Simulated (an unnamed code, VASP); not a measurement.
## One calculation of Al, two programs

```
Al
1.0
     3.24223    0.00000    0.00000
    -1.62112    2.80786    0.00000
     0.00000    0.00000    9.49701
Al
4
Direct
  0.00000 0.00000 0.00000
  0.33333 0.66667 0.25000
  0.00000 0.00000 0.50000
  0.66667 0.33333 0.75000
```

Alike in both runs: task single point; functional PBE; k mesh 6 × 6 × 2; occupations gaussian, width 0.1 eV; no spin polarisation.

|  | VASP | unnamed code |
| --- | --- | --- |
| version | VASP 6.6.1 | unnamed code |
| potentials or method | VASP PAW PBE potentials, release 64 (Al) | scalar-relativistic, plane waves, PAW |
| plane-wave cutoff (eV) | 520 | 420 |
| valence electrons in the cell | 12 | 12 |

The unnamed code gave:

- gap on the k mesh at the Fermi level (eV): none
- pressure (GPa): -10.6
- traceless stress, the component that is largest in VASP (GPa): -0.20

Q: Estimate VASP's values.

A: gap on the k mesh at the Fermi level (eV): none; pressure (GPa): -10.7; traceless stress, the component that is largest in VASP (GPa): -0.22.

A gap of «none» marks a metal or a gap that the smearing closes.

The k mesh is coarse, so the values compare programs but aren't converged.

Run times:

|  | VASP | unnamed code |
| --- | --- | --- |
| wall time | not given | 1.4 s |
| run on | 1 core | 1 thread |
| processor | Intel Xeon Platinum 8559C (Emerald Rapids) | not recorded |
| launch command | `mpirun -np 1 vasp_std > vasp.out` | `dft run input.yaml --threads 1 --pin off --max-ram 1331MiB --backend cpu --events-out ev --progress --plain --runs-dir out` |

Each run was timed once on a shared host, so it is rough. A run may also have computed things that aren't shown. The unnamed code was a development build. These times show the scale of the cost.
